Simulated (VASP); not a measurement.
Set up this calculation in VASP 6.6.1, as the native input.

```yaml
Task: single point
Functional: PBE
Potentials_or_basis: VASP PAW PBE potentials, release 64 (Ge_d)
Cutoff: 500 eV
k_mesh: 6 × 6 × 6
Occupations: fermi-dirac, width 0.02 eV
Spin: no spin polarisation
Dipole_correction: no
Further_INCAR_settings: ALGO = Normal; EDIFF = 1e-06; NBANDS = 21
```

The structure of Ge lies in POSCAR:

```
Ge
1.0
    0.0000000000      2.9370962702      2.9370962702
    2.9370962702      0.0000000000      2.9370962702
    2.9370962702      2.9370962702      0.0000000000
Ge
2
Direct
    0.0000000000      0.0000000000      0.0000000000
    0.2500000000      0.2500000000      0.2500000000
```

These files were run (other wordings do the same):

INCAR

```
SYSTEM = Ge
  ALGO = Normal
  EDIFF = 1E-6
  ENCUT = 500
  GGA = PE
  GGA_COMPAT = .FALSE.
  ISIF = 2
  ISMEAR = -1
  LASPH = .TRUE.
  LCHARG = .FALSE.
  LREAL = .FALSE.
  LWAVE = .FALSE.
  NBANDS = 21
  NELM = 120
  PREC = Accurate
  SIGMA = 0.02
```

KPOINTS

```
k-points
0
G
  6 6 6
  0 0 0
```

Potentials or basis: VASP PAW PBE potentials, release 64 (Ge_d).

Command:

```bash
$ cat potpaw_PBE.64/Ge_d/POTCAR > POTCAR
$ mpirun -np 1 vasp_std > vasp.out
```

It gave:

```
Pressure               : -2.9 GPa
Band gap on the k mesh : zero (bands 14 and 15 overlap by 0.13 eV)
```

Caveat: semilocal functionals underestimate gaps, and a narrow one can read as zero.

It took 14 s on 1 thread of Intel Xeon 8481C, on a shared host, peak memory 0.16 GiB.
